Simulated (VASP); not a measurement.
# Si in VASP: further runs

Runs on Si. Level: PBE. Tasks: single point, relaxation of cell and atoms.

Everything below comes from runs of VASP 6.6.1. Logs are shortened: lines on timing, memory, paths and dates and some standing lists are left out, and cuts for length are marked.

## Step 1: The cell of the first run

The cell holds a slab with vacuum, 2 atoms: a = 3.901 Å, b = 3.901 Å, c = 16.000 Å, α = 90.00°, β = 90.00°, γ = 120.00°.

## Step 2: Single point, PBE

The input, INCAR:

```
SYSTEM = Si
PREC = Accurate
ENCUT = 400
EDIFF = 1E-6
ISMEAR = -1
SIGMA = 0.03
LREAL = .False.
LASPH = .True.
NELM = 120
ALGO = Normal
ISIF = 2
LWAVE = .False.
LCHARG = .False.
LDIPOL = .True.
IDIPOL = 3
DIPOL = 0.5 0.5 0.500
GGA = PE
NBANDS = 11
GGA_COMPAT = .False.
NELMDL = -8
```

The input, KPOINTS:

```
Automatic mesh
0
Gamma
  9 9 1
  0 0 0
```

The input, POSCAR:

```
Si
1.0
    3.9013213410      0.0000000000      0.0000000000
   -1.9506606705      3.3786433896      0.0000000000
    0.0000000000      0.0000000000     16.0000000000
Si
2
Direct
    0.3333333333      0.6666666667      0.5000000000
    0.6666666667      0.3333333333      0.5000000000
```

Potentials or basis: VASP PAW PBE potentials, release 64 (Si).

Launch:

```
$ cat potpaw_PBE.64/Si/POTCAR > POTCAR
$ mpirun -np 1 vasp_std > vasp.out
```

OUTCAR:

```text
SYSTEM = Si
   PREC = Accurate
   ENCUT = 400
   EDIFF = 1E-6
   ISMEAR = -1
   LREAL = .False.
   LASPH = .True.
   NELM = 120
   ISIF = 2
   GGA = PE
   NELMDL = -8

 ion  position               nearest neighbor table
   1  0.333  0.667  0.500-   2 2.25   2 2.25   2 2.25
   2  0.667  0.333  0.500-   1 2.25   1 2.25   1 2.25

  LATTYP: Found a hexagonal cell.
 ALAT       =     3.9013213410
 C/A-ratio  =     4.1011746025

  Lattice vectors:

 A1 = (   3.9013213410,   0.0000000000,   0.0000000000)
 A2 = (  -1.9506606705,   3.3786433896,   0.0000000000)
 A3 = (   0.0000000000,   0.0000000000,  16.0000000000)

Analysis of symmetry for initial positions (statically):
=====================================================================
 Subroutine PRICEL returns:
 Original cell was already a primitive cell.

 Routine SETGRP: Setting up the symmetry group for a
 hexagonal supercell.

 Subroutine GETGRP returns: Found 24 space group operations
 (whereof 24 operations were pure point group operations)
 out of a pool of 24 trial point group operations.

The static configuration has the point symmetry D_6h.

Analysis of symmetry for dynamics (positions and initial velocities):
=====================================================================
 Subroutine PRICEL returns:
 Original cell was already a primitive cell.

 Routine SETGRP: Setting up the symmetry group for a
 hexagonal supercell.

 Subroutine GETGRP returns: Found 24 space group operations
 (whereof 24 operations were pure point group operations)
 out of a pool of 24 trial point group operations.

The dynamic configuration has the point symmetry D_6h.

 Subroutine INISYM returns: Found 24 space group operations
 (whereof 24 operations are pure point group operations),
 and found     1 'primitive' translations

----------------------------------------------------------------------------------------

                                     Primitive cell

  volume of cell :     210.8988

  direct lattice vectors                    reciprocal lattice vectors
     3.901321341  0.000000000  0.000000000     0.256323413  0.147988391  0.000000000
    -1.950660671  3.378643390  0.000000000     0.000000000  0.295976783  0.000000000
     0.000000000  0.000000000 16.000000000     0.000000000  0.000000000  0.062500000

  length of vectors
     3.901321341  3.901321341 16.000000000     0.295976783  0.295976783  0.062500000

  position of ions in fractional coordinates (direct lattice)
     0.333333333  0.666666667  0.500000000
     0.666666667  0.333333333  0.500000000

  ion indices of the primitive-cell ions
   primitive index   ion index
                 1           1
                 2           2

----------------------------------------------------------------------------------------

 KPOINTS: Automatic mesh

Automatic generation of k-mesh.
 Grid dimensions read from file:
 generate k-points for:    9    9    1

 Generating k-lattice:

  Cartesian coordinates                     Fractional coordinates (reciprocal lattice)
     0.028480379  0.016443155  0.000000000     0.111111111  0.000000000  0.000000000
     0.000000000  0.032886309  0.000000000     0.000000000  0.111111111  0.000000000
     0.000000000  0.000000000  0.062500000     0.000000000  0.000000000  1.000000000

  Length of vectors
     0.032886309  0.032886309  0.062500000

  Shift w.r.t. Gamma in fractional coordinates (k-lattice)
     0.000000000  0.000000000  0.000000000

 Subroutine IBZKPT returns following result:
 ===========================================

 Found     12 irreducible k-points:

 Following reciprocal coordinates:
            Coordinates               Weight
  0.000000  0.000000  0.000000      1.000000
  0.111111  0.000000  0.000000      6.000000
  0.222222 -0.000000  0.000000      6.000000
  0.333333  0.000000  0.000000      6.000000
  0.444444 -0.000000  0.000000      6.000000
  0.111111  0.111111  0.000000      6.000000
  0.222222  0.111111  0.000000     12.000000
  0.333333  0.111111  0.000000     12.000000
  0.444444  0.111111  0.000000      6.000000
  0.222222  0.222222  0.000000      6.000000
  0.333333  0.222222  0.000000     12.000000
  0.333333  0.333333  0.000000      2.000000
   k-points           NKPTS =     12   k-points in BZ     NKDIM =     12   number of bands    NBANDS=     11
   number of dos      NEDOS =    301   number of ions     NIONS =      2
   total plane-waves  NPLWV =  84672
   dimension x,y,z NGX =    28 NGY =   28 NGZ =  108
   dimension x,y,z NGXF=    56 NGYF=   56 NGZF=  216
   ions per type =               2
   NGX,Y,Z   is equivalent  to a cutoff of  11.93, 11.93, 11.22 a.u.
   NGXF,Y,Z  is equivalent  to a cutoff of  23.86, 23.86, 22.44 a.u.
 SYSTEM =  Si
   PREC   = accura    normal or accurate (medium, high low for compatibility)
   ISTART =      0    job   : 0-new  1-cont  2-samecut
   ICHARG =      2    charge: 1-file 2-atom 10-const
   ISPIN  =      1    spin polarized calculation?
   LNONCOLLINEAR =      F non collinear calculations
   LSORBIT =      F    spin-orbit coupling
   LASPH  =      T    aspherical Exc in radial PAW
   ENCUT  =  400.0 eV  29.40 Ry    5.42 a.u.   6.36  6.36 26.09*2*pi/ulx,y,z
   NELM   =    120;   NELMIN=  2; NELMDL= -8     # of ELM steps
   EDIFF  = 0.1E-05   stopping-criterion for ELM
   LREAL  =      F    real-space projection
   EDIFFG = 0.1E-04   stopping-criterion for IOM
   NSW    =      0    number of steps for IOM
   IBRION =     -1    ionic relax: 0-MD 1-quasi-New 2-CG
   NFREE  =      0    steps in history (QN), initial steepest desc. (CG)
   ISIF   =      2    stress and relaxation
   ISYM   =      2    0-nonsym 1-usesym 2-fastsym
   POTIM  = 0.5000    time-step for ionic-motion
   TEBEG  =    0.0;   TEEND  =   0.0 temperature during run
   PSTRESS=    0.0 pullay stress
   NELECT =       8.0000    total number of electrons
   NUPDOWN=      -1.0000    fix difference up-down
   EMIN   =  10.00;   EMAX   =-10.00  energy-range for DOS
   EFERMI =   0.00;   METHOD = LEGACY
   ISMEAR =    -1;   SIGMA  =   0.03  broadening in eV -4-tet -1-fermi 0-gaus
   EFERMI_NEDOS =   21; number of points for ismear=-14 and -15
   IALGO  =     38    algorithm
   IMIX   =      4    mixing-type and parameters
     AMIX     =   0.40;   BMIX     =  1.00
     AMIX_MAG =   1.60;   BMIX_MAG =  1.00
  volume/ion in A,a.u.               =     105.45       711.61
  Fermi-wavevector in a.u.,A,eV,Ry     =   0.550064  1.039471  4.116725  0.302571
  Thomas-Fermi vector in A             =   1.581469
   LORBIT       =      0    0 simple, 1 ext, 2 COOP (PROOUT), +10 PAW based schemes
   GGA     = PE    functional components
   LHFCALC =     F    Hartree Fock is set to
   AEXX    =    0.0000 exact exchange contribution
   IVDW    =     0    specifies the selected vdW correction
   LEPSILON=     F    determine dielectric tensor
   LRPA    =     F    only Hartree local field effects (RPA)
 non-spin polarized calculation
  energy-cutoff  :      400.00
  volume of cell :      210.90
 maximum number of plane-waves:      3851
 NGX is ok and might be reduce to    28
   NGX = 13   NGY = 13   NGZ = 53

 number of electron       8.0000000 magnetization

 dipolmoment           0.000000      0.000000      0.000000 electrons x Angstroem

 Free energy of the ion-electron system (eV)
  ---------------------------------------------------
  ext. energy  EPLUGINS =         0.00000000
  ---------------------------------------------------
  free energy    TOTEN  =        -9.52420870 eV

  energy without entropy =       -9.52215493  energy(sigma->0) =       -9.52318181

 E-fermi :  -2.5194     XC(G=0):  -2.6355

 val. band max:       -2.5193857068   @ k =   0.3333   0.3333   0.0000
 cond. band min:      -2.5193857036   @ k =   0.3333   0.3333   0.0000
 fundamental gap:      0.0000000032
 Fermi energy:        -2.5193857054

 k-point     1 :       0.0000    0.0000    0.0000
  band No.  band energies     occupation
      1     -13.8929      2.00000
      2      -5.6042      2.00000
      3      -4.3344      2.00000
      4      -4.3344      2.00000
      5      -1.2050      0.00000
      6       0.0318      0.00000
      7       0.0318      0.00000
      8       0.5808      0.00000
      9       1.9250      0.00000
     10       2.3248      0.00000
     11       3.6725      0.00000

 k-point     2 :       0.1111    0.0000    0.0000
  band No.  band energies     occupation
      1     -13.7521      2.00000
      2      -5.4670      2.00000
      3      -5.3133      2.00000
      4      -4.5597      2.00000
      5      -0.7064      0.00000
      6       0.2961      0.00000
      7       0.5397      0.00000
      8       0.7378      0.00000
      9       2.0811      0.00000
     10       2.4861      0.00000
     11       2.7380      0.00000

 k-point     3 :       0.2222   -0.0000    0.0000
  band No.  band energies     occupation
      1     -13.3358      2.00000
      2      -6.9701      2.00000
      3      -5.0613      2.00000
      4      -5.0089      2.00000
      5      -1.1071      0.00000
      6       1.1566      0.00000
      7       1.2062      0.00000
      8       1.8354      0.00000
      9       2.0074      0.00000
     10       2.5534      0.00000
     11       2.9691      0.00000
[... 99 lines left out ...]
 k-point    11 :       0.3333    0.2222    0.0000
  band No.  band energies     occupation
      1     -11.4883      2.00000
      2      -9.9757      2.00000
      3      -6.9787      2.00000
      4      -3.2689      2.00000
      5      -1.7950      0.00000
      6       0.8000      0.00000
      7       2.0459      0.00000
      8       2.9759      0.00000
      9       3.3660      0.00000
     10       5.0325      0.00000
     11       5.1681      0.00000

 k-point    12 :       0.3333    0.3333    0.0000
  band No.  band energies     occupation
      1     -10.7113      2.00000
      2     -10.7113      2.00000
      3      -7.3604      2.00000
      4      -2.5194      1.00000
      5      -2.5194      1.00000
      6       1.6159      0.00000
      7       2.5963      0.00000
      8       2.9767      0.00000
      9       2.9767      0.00000
     10       4.8846      0.00000
     11       4.8846      0.00000

------------------------ aborting loop because EDIFF is reached ----------------------------------------

 vacuum level on the upper side and lower side of the slab       (xc-potential included)        -0.078        -0.078

  FORCE on cell =-STRESS in cart. coord.  units (eV):
  Direction    XX          YY          ZZ          XY          YZ          ZX
  --------------------------------------------------------------------------------------
  -------------------------------------------------------------------------------------
  Total        0.0068570      0.0068570     -0.0040221      0.0000000      0.0000000      0.0000000
  in kB        0.0520917      0.0520917     -0.0305556      0.0000000      0.0000000      0.0000000
  external PRESSURE =       0.0245426 kB  Pullay stress =       0.0000000 kB

 VOLUME and BASIS-vectors are now :
 -----------------------------------------------------------------------------
  energy-cutoff  :      400.00
  volume of cell :      210.90
      direct lattice vectors                 reciprocal lattice vectors
     3.901321341  0.000000000  0.000000000     0.256323413  0.147988391  0.000000000
    -1.950660671  3.378643390  0.000000000     0.000000000  0.295976783  0.000000000
     0.000000000  0.000000000 16.000000000     0.000000000  0.000000000  0.062500000

 POSITION                                       TOTAL-FORCE (eV/Angst)
 -----------------------------------------------------------------------------------
     -0.00000      2.25243      8.00000        -0.000000      0.000000      0.000000
      1.95066      1.12621      8.00000         0.000000     -0.000000      0.000000
 -----------------------------------------------------------------------------------
    total drift:                               -0.000000      0.000000     -0.000000

  FREE ENERGIE OF THE ION-ELECTRON SYSTEM (eV)
  ---------------------------------------------------
  free  energy   TOTEN  =        -9.5242086988 eV

  energy  without entropy=       -9.5221549293  energy(sigma->0) =       -9.52318181

 vacuum level on the upper side and lower side of the slab         2.016         2.016
```

Wall time 35 s (1 thread of Intel Xeon 8481C, shared host); peak memory 0.25 GiB.

What came out:

* Free energy: -9.5242 eV
* Band gap on the k mesh: zero (filled and empty bands touch)

## Step 3: Single point, PBE

This run uses another cell than the first one.

The input, INCAR:

```
SYSTEM = Si
PREC = Accurate ; ENCUT = 400
EDIFF = 1E-6 ; ISMEAR = -1
SIGMA = 0.03 ; LREAL = .FALSE.
LASPH = .TRUE. ; NELM = 120
ALGO = Normal ; ISIF = 2
LWAVE = .FALSE. ; LCHARG = .FALSE.
LDIPOL = .TRUE. ; IDIPOL = 3
DIPOL = 0.5 0.5 0.462 ; GGA = PE
NBANDS = 11 ; GGA_COMPAT = .FALSE.
NELMDL = -8
```

The input, KPOINTS:

```
regular mesh
0
G
  9 9 1
  0 0 0
```

The input, POSCAR:

```
Si
1.0
    3.9013213410      0.0000000000      0.0000000000
   -1.9506606705      3.3786433896      0.0000000000
    0.0000000000      0.0000000000     23.8000000000
Si
2
Direct
    0.3333333333      0.6666666667      0.4621848740
    0.6666666667      0.3333333333      0.4621848740
```

Potentials or basis: VASP PAW PBE potentials, release 64 (Si).

Launch:

```
$ cat potpaw_PBE.64/Si/POTCAR > POTCAR
$ mpirun -np 1 vasp_std > vasp.out
```

OUTCAR:

```text
SYSTEM = Si
   PREC = Accurate
   ENCUT = 400
   EDIFF = 1E-6
   ISMEAR = -1
   LREAL = .FALSE.
   LASPH = .TRUE.
   NELM = 120
   ISIF = 2
   GGA = PE
   NELMDL = -8

 ion  position               nearest neighbor table
   1  0.333  0.667  0.462-   2 2.25   2 2.25   2 2.25
   2  0.667  0.333  0.462-   1 2.25   1 2.25   1 2.25

  LATTYP: Found a hexagonal cell.
 ALAT       =     3.9013213410
 C/A-ratio  =     6.1004972213

  Lattice vectors:

[... 349 lines left out ...]

  FORCE on cell =-STRESS in cart. coord.  units (eV):
  Direction    XX          YY          ZZ          XY          YZ          ZX
  --------------------------------------------------------------------------------------
  -------------------------------------------------------------------------------------
  Total        0.0070839      0.0070839     -0.0035796      0.0000000      0.0000000      0.0000000
  in kB        0.0361785      0.0361785     -0.0182814      0.0000000      0.0000000      0.0000000
  external PRESSURE =       0.0180252 kB  Pullay stress =       0.0000000 kB

 VOLUME and BASIS-vectors are now :
 -----------------------------------------------------------------------------
  energy-cutoff  :      400.00
  volume of cell :      313.71
      direct lattice vectors                 reciprocal lattice vectors
     3.901321341  0.000000000  0.000000000     0.256323413  0.147988391  0.000000000
    -1.950660671  3.378643390  0.000000000     0.000000000  0.295976783  0.000000000
     0.000000000  0.000000000 23.800000000     0.000000000  0.000000000  0.042016807

 POSITION                                       TOTAL-FORCE (eV/Angst)
 -----------------------------------------------------------------------------------
     -0.00000      2.25243     11.00000        -0.000000      0.000000     -0.000000
      1.95066      1.12621     11.00000         0.000000      0.000000      0.000000
 -----------------------------------------------------------------------------------
    total drift:                               -0.000000     -0.000000      0.000009

  FREE ENERGIE OF THE ION-ELECTRON SYSTEM (eV)
  ---------------------------------------------------
  free  energy   TOTEN  =        -9.5241358100 eV

  energy  without entropy=       -9.5220820405  energy(sigma->0) =       -9.52310893

 vacuum level on the upper side and lower side of the slab         1.375         1.376
```

OSZICAR:

```text
N       E                     dE             d eps       ncg     rms          rms(c)
DAV:   1     0.345032240414E+02    0.34503E+02   -0.19522E+03   264   0.361E+02
DAV:   2    -0.700971334798E+01   -0.41513E+02   -0.37498E+02   392   0.735E+01
DAV:   3    -0.975130701974E+01   -0.27416E+01   -0.27318E+01   369   0.218E+01
[... 16 lines left out ...]
DAV:  20    -0.952412181889E+01   -0.30509E-04   -0.20592E-06   331   0.445E-03    0.326E-03
DAV:  21    -0.952413260624E+01   -0.10787E-04   -0.58378E-07   320   0.263E-03    0.756E-04
DAV:  22    -0.952413431051E+01   -0.17043E-05   -0.39533E-08   337   0.795E-04    0.185E-04
DAV:  23    -0.952413570643E+01   -0.13959E-05   -0.33460E-08   295   0.489E-04    0.427E-05
DAV:  24    -0.952413580995E+01   -0.10353E-06   -0.13289E-09   315   0.121E-04
   1 F= -.95241358E+01 E0= -.95231089E+01  d E =-.205377E-02
```

stdout:

```text
POSCAR found type information on POSCAR Si
 POSCAR found :  1 types and       2 ions
 scaLAPACK will be used
 LDA part: xc-table for (Slater+PW92), standard interpolation
 POSCAR, INCAR and KPOINTS ok, starting setup
 FFT: planning ... GRIDC
 FFT: planning ... GRID_SOFT
 FFT: planning ... GRID
 WAVECAR not read
 entering main loop
```

It took 58 s on 1 thread of Intel Xeon (Emerald Rapids), shared host; peak memory 0.32 GiB.

Results:

| Item | Value |
| --- | --- |
| Free energy | -9.5241 eV |
| Band gap on the k mesh | zero (filled and empty bands touch) |

Levels at points of the mesh, in eV from the Fermi level:
```
           k point  band 1  band 2  band 3  band 4  band 5  band 6  band 7  band 8
(0.00, 0.00, 0.00)  -11.37   -3.08   -1.81   -1.81    1.31    2.55    2.55    3.10
```

## Step 4: Relaxation of cell and atoms, PBE

This run uses another cell than the first one.

The input, INCAR:

```
SYSTEM = Si
PREC = Accurate ; ENCUT = 500
EDIFF = 1E-7 ; ISMEAR = -1
SIGMA = 0.03 ; LREAL = .False.
LASPH = .True. ; NELM = 120
ALGO = Normal ; ISIF = 3
LWAVE = .False. ; LCHARG = .False.
LDIPOL = .True. ; IDIPOL = 3
DIPOL = 0.5 0.5 0.462 ; GGA = PE
IBRION = 2 ; NSW = 32
EDIFFG = -0.01 ; GGA_COMPAT = .False.
NELMIN = 4 ; NELMDL = -8
```

The input, KPOINTS:

```
Automatic mesh
0
Gamma
  9 9 1
  0 0 0
```

POSCAR is that of step 3.

Launch:

```
$ cat potpaw_PBE.64/Si/POTCAR > POTCAR
$ mpirun -np 1 vasp_std > vasp.out
```

Wall time 2 min (1 thread of Intel Xeon 8481C, shared host); peak memory 0.36 GiB.

The run converged. Its results:

```yaml
Free_energy: -9.5242 eV
Band_gap_on_the_k_mesh: zero (filled and empty bands touch)
```

Final structure:
```yaml
crystal:
  lattice:
    - [3.90132, 0.00000, 0.00000]
    - [-1.95066, 3.37864, 0.00000]
    - [0.00000, 0.00000, 23.80000]
  atoms:
    - { symbol: Si, position: [0.33333, 0.66667, 0.46218] }
    - { symbol: Si, position: [0.66667, 0.33333, 0.46218] }
```

Levels at points of the mesh, in eV from the Fermi level:
```
           k point  band 2  band 3  band 4  band 5  band 6  band 7
(0.00, 0.00, 0.00)   -3.08   -1.81   -1.81    1.31    2.55    2.55
```

Caveat: the relaxation moved the vacuum too, so the length across it says nothing of the material.

## Step 5: The runs side by side

| task | cell | cutoff (eV) | gap on the mesh (eV) |
| --- | --- | --- | --- |
| single point | a = 3.901, b = 3.901, c = 16.000 Å, angles 90.0, 90.0, 120.0°, 2 atoms | 400 | none |
| single point | a = 3.901, b = 3.901, c = 23.800 Å, angles 90.0, 90.0, 120.0°, 2 atoms | 400 | none |
| relaxation of cell and atoms | relaxed from a = 3.901, b = 3.901, c = 23.800 Å, angles 90.0, 90.0, 120.0°, 2 atoms | 500 | none |

Alike in all rows: level PBE; potentials or basis VASP PAW PBE potentials, release 64 (Si); no spin polarisation; k mesh 9 × 9 × 1; smearing fermi-dirac 0.03 eV.

Caveats: the relaxation moved the vacuum too, so the length across it says nothing of the material (at least some runs).

Total energies depend on the potentials used, so only differences within one code and one set of settings carry meaning.
